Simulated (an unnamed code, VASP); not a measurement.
Sc5Mo in VASP and in the unnamed code

```xyz
6
Lattice="5.6078 0.0000 0.0000 -2.8039 4.8565 0.0000 0.0000 0.0000 4.3558" Properties=species:S:1:pos:R:3 pbc="T T T"
Sc    0.0000    3.2377    0.0000
Sc    2.8039    1.6188    0.0000
Sc    2.8039    0.0000    2.1779
Sc    1.4020    2.4283    2.1779
Sc   -1.4020    2.4283    2.1779
Mo    0.0000    0.0000    0.0000
```

Change from the starting cell: species swapped into the ErZn5 type (P6/mmm, No. 191).

Alike in both runs: task relaxation of cell and atoms; functional PBE; k mesh 6 × 6 × 4; occupations gaussian, width 0.1 eV; no spin polarisation.

|  | VASP | unnamed code |
| --- | --- | --- |
| version | VASP 6.6.1 | unnamed code |
| potentials or method | VASP PAW PBE potentials, release 64 (Sc_sv, Mo_sv), cutoff 600 eV | scalar-relativistic, plane waves, PAW |
| valence electrons in the cell | 69 | 69 |

```csv
,VASP,unnamed code,unnamed code less VASP
"gap on the k mesh at the Fermi level, each at its own relaxed structure (eV)",none,none,-
relaxed volume (Å³/atom),23.30,23.31,+0.009
relaxed cell length with the largest relative difference (Å),5.389,5.380,-0.0091
```

A gap of «none» marks a metal or a gap that the smearing closes.

The k mesh is coarse, so the values compare programs but aren't converged. Noted on VASP's run: the volume moved by over 15 %.

Wall times: PBE cell relaxation in the unnamed code, 68 s on one thread of Arm Neoverse V1. The hosts were shared, so the times are rough. The unnamed code was a development build.
